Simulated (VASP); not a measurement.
A run of VASP 6.6.1 is set up as follows.

File INCAR:

```
PREC = Accurate
ENCUT = 520
EDIFF = 1E-6
ISMEAR = 0
SIGMA = 0.05
LREAL = F
LASPH = T
NELM = 120
ALGO = Normal
ISIF = 2
LWAVE = F
LCHARG = T
GGA = PS
LELF = T
LVHAR = T
NELECT = 112.0
NBANDS = 70
GGA_COMPAT = F
```

File KPOINTS:

```
regular mesh
0
Gamma
  4 4 4
```

Contents of POSCAR:

```
Zr5O9
1.0
    0.0000000000      0.0000000000      5.0643543103
   -5.0643543103     -2.5321771552      2.5321771552
    2.5321771552     -5.0643543103      2.5321771552
Zr O
5 9
Direct
    0.8000000000      0.8000000000      0.6000000000
    0.0000000000      0.0000000000      1.0000000000
    0.2000000000      0.2000000000      0.4000000000
    0.4000000000      0.4000000000      0.8000000000
    0.6000000000      0.6000000000      0.2000000000
    0.6500000000      0.9000000000      0.3000000000
    0.8500000000      0.1000000000      0.7000000000
    0.0500000000      0.3000000000      0.1000000000
    0.2500000000      0.5000000000      0.5000000000
    0.2267023893      0.2377650738      0.8088301476
    0.5500000000      0.3000000000      0.1000000000
    0.7500000000      0.5000000000      0.5000000000
    0.9500000000      0.7000000000      0.9000000000
    0.1500000000      0.9000000000      0.3000000000
```

Potentials or basis: VASP PAW PBE potentials, release 64 (Zr_sv, O).

Run with:

```sh
$ cat potpaw_PBE.64/Zr_sv/POTCAR potpaw_PBE.64/O/POTCAR > POTCAR
$ mpirun -np 1 vasp_std > vasp.out
```

(1) Estimate the largest force.

Answers

(1) 22.808 eV/Å.

Caveat: the k points lie up to 0.37 Å⁻¹ apart; the cell carries a net charge on a neutralising background, which shifts energy and pressure; the cell differs from its parent crystal (atoms taken out, atom 10 moved -0.167 of the way to it and -0.900 Å across, host rigid); the PAW data sets were made with another functional, which shifts forces and pressure a little.

The PBEsol single point behind this (14 atoms in its input) needed 14 min on one MPI rank of virtual AMD Turin. The machine was shared with other jobs, which can slow a run.
